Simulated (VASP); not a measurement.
# In (C2/c) in VASP: single point with r2SCAN

Aim: the single point of In with r2SCAN.

Everything below comes from runs of VASP 6.6.1. Logs are shortened: lines on timing, memory, paths and dates and some standing lists are left out, and cuts for length are marked.

### 1 The cell of the first run

It takes space group C2/c (No. 15, monoclinic). The conventional cell has a = 3.110 Å, b = 9.002 Å, c = 3.856 Å, α = 90.00°, β = 93.26°, γ = 90.00°. In (site symmetry 2) has 10 In at 3.08 to 3.86 Å within 4.1 Å.

### 2 Single point, r2SCAN

POSCAR

```
In
1.0
   -3.3666752215      2.9989997772      1.5330355737
    2.9989997772     -3.3666752215      1.5330355737
    3.0253501236      3.0253501236     -2.2064338234
In
2
Direct
    0.9913994910      0.0086005090      0.0000000000
    0.7586005090      0.2413994910      0.5000000000
```

INCAR.step1

```
PREC = Accurate
ENCUT = 520
ISMEAR = -1
SIGMA = 0.1
LREAL = False
LASPH = True
NELM = 60
ISYM = 0
NBANDS = 20
GGA = PE
ALGO = Normal
EDIFF = 1E-4
LWAVE = True
LCHARG = False
```

INCAR.step2

```
PREC = Accurate
ENCUT = 520
EDIFF = 1E-6
ISMEAR = -1
SIGMA = 0.1
LREAL = False
LASPH = True
NELM = 60
ALGO = Normal
ISIF = 2
LWAVE = False
LCHARG = True
METAGGA = R2SCAN
LMIXTAU = True
LELF = True
LVHAR = True
ISYM = 0
NBANDS = 20
ISTART = 1
```

KPOINTS

```
regular mesh
0
Gamma
  11 11 8
```

Potentials or basis: VASP PAW PBE potentials, release 64 (In_d).

Command:

```
$ cat potpaw_PBE.64/In_d/POTCAR > POTCAR
$ cp INCAR.step1 INCAR
$ mpirun -np 1 vasp_std > vasp.out
$ cp INCAR.step2 INCAR
$ mpirun -np 1 vasp_std > vasp.out
```

OUTCAR:

```text
PREC = Accurate
   ENCUT = 520
   EDIFF = 1E-6
   ISMEAR = -1
   LREAL = False
   LASPH = True
   NELM = 60
   ISIF = 2
   METAGGA = R2SCAN
   ISYM = 0
   ISTART = 1

 ion  position               nearest neighbor table
   1  0.991  0.009  0.000-   2 3.08   2 3.08   2 3.19   2 3.19   2 3.30   2 3.30
   2  0.759  0.241  0.500-   1 3.08   1 3.08   1 3.19   1 3.19   1 3.30   1 3.30

IMPORTANT INFORMATION: All symmetrisations will be switched off!
NOSYMM: (Re-)initialisation of all symmetry stuff for point group C_1.

----------------------------------------------------------------------------------------

                                     Primitive cell

  volume of cell :      53.8834

  direct lattice vectors                    reciprocal lattice vectors
    -3.366675221  2.998999777  1.533035574     0.051785415  0.208877947  0.357408379
     2.998999777 -3.366675221  1.533035574     0.208877947  0.051785415  0.357408379
     3.025350124  3.025350124 -2.206433823     0.181109537  0.181109537  0.043436389

  length of vectors
     4.762215848  4.762215848  4.813921162     0.417195967  0.417195967  0.259784619

  position of ions in fractional coordinates (direct lattice)
     0.991399491  0.008600509  0.000000000
     0.758600509  0.241399491  0.500000000

  ion indices of the primitive-cell ions
   primitive index   ion index
                 1           1
                 2           2

----------------------------------------------------------------------------------------

 KPOINTS: regular mesh

Automatic generation of k-mesh.
 Grid dimensions read from file:
 generate k-points for:   11   11    8

 Generating k-lattice:

  Cartesian coordinates                     Fractional coordinates (reciprocal lattice)
     0.004707765  0.018988904  0.032491671     0.090909091 -0.000000000  0.000000000
     0.018988904  0.004707765  0.032491671    -0.000000000  0.090909091  0.000000000
     0.022638692  0.022638692  0.005429549     0.000000000  0.000000000  0.125000000

  Length of vectors
     0.037926906  0.037926906  0.032473077

  Shift w.r.t. Gamma in fractional coordinates (k-lattice)
     0.000000000  0.000000000  0.000000000

 Subroutine IBZKPT returns following result:
 ===========================================

 Found    485 irreducible k-points:

 Following reciprocal coordinates:
            Coordinates               Weight
  0.000000  0.000000  0.000000      1.000000
  0.090909  0.000000  0.000000      2.000000
 -0.000000 -0.090909 -0.000000      2.000000
  0.181818  0.000000  0.000000      2.000000
  0.000000 -0.181818 -0.000000      2.000000
  0.272727  0.000000  0.000000      2.000000
[... 16 lines left out ...]
 -0.363636  0.090909 -0.000000      2.000000
 -0.090909  0.363636  0.000000      2.000000
 [... further k-points ...]
   k-points           NKPTS =    485   k-points in BZ     NKDIM =    485   number of bands    NBANDS=     20
   number of dos      NEDOS =    301   number of ions     NIONS =      2
   total plane-waves  NPLWV =  46656
   dimension x,y,z NGX =    36 NGY =   36 NGZ =   36
   dimension x,y,z NGXF=    72 NGYF=   72 NGZF=   72
   ions per type =               2
   NGX,Y,Z   is equivalent  to a cutoff of  12.57, 12.57, 12.43 a.u.
   NGXF,Y,Z  is equivalent  to a cutoff of  25.13, 25.13, 24.86 a.u.
 SYSTEM =  unknown system
   PREC   = accura    normal or accurate (medium, high low for compatibility)
   ISTART =      1    job   : 0-new  1-cont  2-samecut
   ICHARG =      0    charge: 1-file 2-atom 10-const
   ISPIN  =      1    spin polarized calculation?
   LNONCOLLINEAR =      F non collinear calculations
   LSORBIT =      F    spin-orbit coupling
   LASPH  =      T    aspherical Exc in radial PAW
   ENCUT  =  520.0 eV  38.22 Ry    6.18 a.u.   8.85  8.85  8.95*2*pi/ulx,y,z
   NELM   =     60;   NELMIN=  2; NELMDL=  0     # of ELM steps
   EDIFF  = 0.1E-05   stopping-criterion for ELM
   LREAL  =      F    real-space projection
   EDIFFG = 0.1E-04   stopping-criterion for IOM
   NSW    =      0    number of steps for IOM
   IBRION =     -1    ionic relax: 0-MD 1-quasi-New 2-CG
   NFREE  =      0    steps in history (QN), initial steepest desc. (CG)
   ISIF   =      2    stress and relaxation
   ISYM   =      0    0-nonsym 1-usesym 2-fastsym
   POTIM  = 0.5000    time-step for ionic-motion
   TEBEG  =    0.0;   TEEND  =   0.0 temperature during run
   PSTRESS=    0.0 pullay stress
   NELECT =      26.0000    total number of electrons
   NUPDOWN=      -1.0000    fix difference up-down
   EMIN   =  10.00;   EMAX   =-10.00  energy-range for DOS
   EFERMI =   0.00;   METHOD = LEGACY
   ISMEAR =    -1;   SIGMA  =   0.10  broadening in eV -4-tet -1-fermi 0-gaus
   EFERMI_NEDOS =   21; number of points for ismear=-14 and -15
   IALGO  =     38    algorithm
   IMIX   =      4    mixing-type and parameters
     AMIX     =   0.40;   BMIX     =  1.00
     AMIX_MAG =   1.60;   BMIX_MAG =  1.00
  volume/ion in A,a.u.               =      26.94       181.81
  Fermi-wavevector in a.u.,A,eV,Ry     =   1.284047  2.426496 22.432959  1.648776
  Thomas-Fermi vector in A             =   2.416264
   LORBIT       =      0    0 simple, 1 ext, 2 COOP (PROOUT), +10 PAW based schemes
   METAGGA = R2SCAN    functional components
   LHFCALC =     F    Hartree Fock is set to
   AEXX    =    0.0000 exact exchange contribution
   IVDW    =     0    specifies the selected vdW correction
   LEPSILON=     F    determine dielectric tensor
   LRPA    =     F    only Hartree local field effects (RPA)
 non-spin polarized calculation
  energy-cutoff  :      520.00
  volume of cell :       53.88
 maximum number of plane-waves:      1468
   NGX = 17   NGY = 17   NGZ = 17

 number of electron      26.0000003 magnetization

 Free energy of the ion-electron system (eV)
  ---------------------------------------------------
  ext. energy  EPLUGINS =         0.00000000
  ---------------------------------------------------
  free energy    TOTEN  =       -45.18654576 eV

  energy without entropy =      -45.16119237  energy(sigma->0) =      -45.17386907

 E-fermi :   7.1241     XC(G=0): -10.8282

 val. band max:        7.1224463376   @ k =   0.3636   0.3636   0.0000
 cond. band min:       7.1447438460   @ k =  -0.4545   0.3636   0.2500
 fundamental gap:      0.0222975084
 Fermi energy:         7.1241455757

 k-point     1 :       0.0000    0.0000    0.0000
  band No.  band energies     occupation
      1      -8.3974      2.00000
      2      -8.3621      2.00000
      3      -8.3341      2.00000
      4      -8.2704      2.00000
      5      -7.9275      2.00000
      6      -7.9197      2.00000
[... 12 lines left out ...]
     19      16.5845      0.00000
     20      18.4628      0.00000

 k-point     2 :       0.0909    0.0000    0.0000
  band No.  band energies     occupation
      1      -8.3954      2.00000
      2      -8.3198      2.00000
      3      -8.2922      2.00000
      4      -8.2322      2.00000
      5      -7.9768      2.00000
      6      -7.9493      2.00000
[... 12 lines left out ...]
     19      15.8509      0.00000
     20      19.8178      0.00000

 k-point     3 :      -0.0000   -0.0909   -0.0000
  band No.  band energies     occupation
      1      -8.3954      2.00000
      2      -8.3198      2.00000
      3      -8.2922      2.00000
      4      -8.2322      2.00000
      5      -7.9768      2.00000
      6      -7.9493      2.00000
[... 12 lines left out ...]
     19      15.8509      0.00000
     20      19.8178      0.00000

 k-point     4 :       0.1818    0.0000    0.0000
  band No.  band energies     occupation
      1      -8.3665      2.00000
      2      -8.2267      2.00000
      3      -8.2126      2.00000
      4      -8.1197      2.00000
      5      -8.0688      2.00000
      6      -8.0108      2.00000
[... 12 lines left out ...]
     19      15.7501      0.00000
     20      17.7840      0.00000

 k-point     5 :       0.0000   -0.1818   -0.0000
  band No.  band energies     occupation
      1      -8.3665      2.00000
      2      -8.2267      2.00000
      3      -8.2126      2.00000
      4      -8.1197      2.00000
      5      -8.0688      2.00000
      6      -8.0108      2.00000
[... 12 lines left out ...]
     19      15.7501      0.00000
     20      17.7840      0.00000

 k-point     6 :       0.2727    0.0000    0.0000
  band No.  band energies     occupation
      1      -8.3342      2.00000
      2      -8.1931      2.00000
      3      -8.1518      2.00000
      4      -8.1109      2.00000
      5      -8.0518      2.00000
      6      -7.9908      2.00000
[... 12 lines left out ...]
     19      15.1837      0.00000
     20      16.8764      0.00000

 k-point     7 :      -0.0000   -0.2727   -0.0000
  band No.  band energies     occupation
      1      -8.3342      2.00000
      2      -8.1931      2.00000
      3      -8.1518      2.00000
      4      -8.1109      2.00000
      5      -8.0518      2.00000
      6      -7.9908      2.00000
[... 12 lines left out ...]
     19      15.1837      0.00000
     20      16.8764      0.00000
[... 277 lines left out ...]
 k-point    20 :      -0.0909   -0.4545   -0.0000
  band No.  band energies     occupation
      1      -8.3167      2.00000
      2      -8.2740      2.00000
      3      -8.2268      2.00000
      4      -8.1914      2.00000
      5      -7.9814      2.00000
      6      -7.9569      2.00000
[... 12 lines left out ...]
     19      16.7638      0.00000
     20      17.1838      0.00000

 k-point    21 :      -0.4545    0.0909   -0.0000
  band No.  band energies     occupation
      1      -8.3201      2.00000
      2      -8.2207      2.00000
      3      -8.1802      2.00000
      4      -8.1579      2.00000
      5      -8.0155      2.00000
      6      -7.9558      2.00000
[... 12 lines left out ...]
     19      15.3836      0.00000
     20      17.9726      0.00000

 k-point    22 :      -0.0909    0.4545    0.0000
  band No.  band energies     occupation
      1      -8.3201      2.00000
      2      -8.2207      2.00000
      3      -8.1802      2.00000
      4      -8.1579      2.00000
      5      -8.0155      2.00000
      6      -7.9558      2.00000
[... 12 lines left out ...]
     19      15.3836      0.00000
     20      17.9726      0.00000

 k-point    23 :      -0.3636    0.0909   -0.0000
  band No.  band energies     occupation
      1      -8.3182      2.00000
      2      -8.1950      2.00000
      3      -8.1350      2.00000
      4      -8.0937      2.00000
      5      -8.0546      2.00000
      6      -7.9940      2.00000
[... 12 lines left out ...]
     19      16.2285      0.00000
     20      17.8917      0.00000

 k-point    24 :      -0.0909    0.3636    0.0000
  band No.  band energies     occupation
      1      -8.3182      2.00000
      2      -8.1950      2.00000
      3      -8.1350      2.00000
      4      -8.0937      2.00000
      5      -8.0546      2.00000
      6      -7.9940      2.00000
[... 12 lines left out ...]
     19      16.2285      0.00000
     20      17.8917      0.00000

 [... further k-points ...]

------------------------ aborting loop because EDIFF is reached ----------------------------------------

  FORCE on cell =-STRESS in cart. coord.  units (eV):
  Direction    XX          YY          ZZ          XY          YZ          ZX
  --------------------------------------------------------------------------------------
  -------------------------------------------------------------------------------------
  Total        0.0139834      0.0139839      0.0136235     -0.0025180     -0.0032075     -0.0032076
  in kB        0.4157830      0.4157983      0.4050835     -0.0748705     -0.0953726     -0.0953743
  external PRESSURE =       0.4122216 kB  Pullay stress =       0.0000000 kB

 VOLUME and BASIS-vectors are now :
 -----------------------------------------------------------------------------
  energy-cutoff  :      520.00
  volume of cell :       53.88
      direct lattice vectors                 reciprocal lattice vectors
    -3.366675221  2.998999777  1.533035574     0.051785415  0.208877947  0.357408379
     2.998999777 -3.366675221  1.533035574     0.208877947  0.051785415  0.357408379
     3.025350124  3.025350124 -2.206433823     0.181109537  0.181109537  0.043436389

 POSITION                                       TOTAL-FORCE (eV/Angst)
 -----------------------------------------------------------------------------------
     -3.31193      2.94425      1.53304        -0.002005      0.002005      0.000000
     -0.31733      2.97500      0.42982         0.002005     -0.002005     -0.000000
 -----------------------------------------------------------------------------------
    total drift:                               -0.000001      0.000001      0.000000

  FREE ENERGIE OF THE ION-ELECTRON SYSTEM (eV)
  ---------------------------------------------------
  free  energy   TOTEN  =       -45.1865457630 eV

  energy  without entropy=      -45.1611923698  energy(sigma->0) =      -45.17386907
```

It took 47 min on 1 thread of AMD EPYC 7R43 (Zen 3), shared host; peak memory 0.49 GiB.

What came out:

- Free energy: -45.1865 eV
- Pressure: 0.0 GPa
- Band gap on the k mesh: zero (bands 13 and 14 overlap by 6.39 eV)

Forces on the atoms (eV/Å):
```
In  -0.002  0.002  0.000
In   0.002 -0.002  0.000
```

Levels at points of the mesh, in eV from the Fermi level:
| k point | band 10 | band 11 | band 12 | band 13 | band 14 | band 15 | band 16 | band 17 |
| --- | --- | --- | --- | --- | --- | --- | --- | --- |
| (0.00, 0.00, 0.00) | -14.78 | -9.91 | -1.73 | -1.43 | 0.82 | 4.86 | 8.57 | 8.63 |
| (0.00, 0.00, 0.50) | -14.88 | -7.05 | -7.05 | 1.54 | 1.54 | 2.46 | 2.46 | 10.12 |

Caveat: the PAW data sets were made with another functional, which shifts forces and pressure a little; spin-orbit coupling is left out, which moves the levels of the heavy elements.

The gap in the log of VASP goes by the Fermi energy; the results here count the filled bands.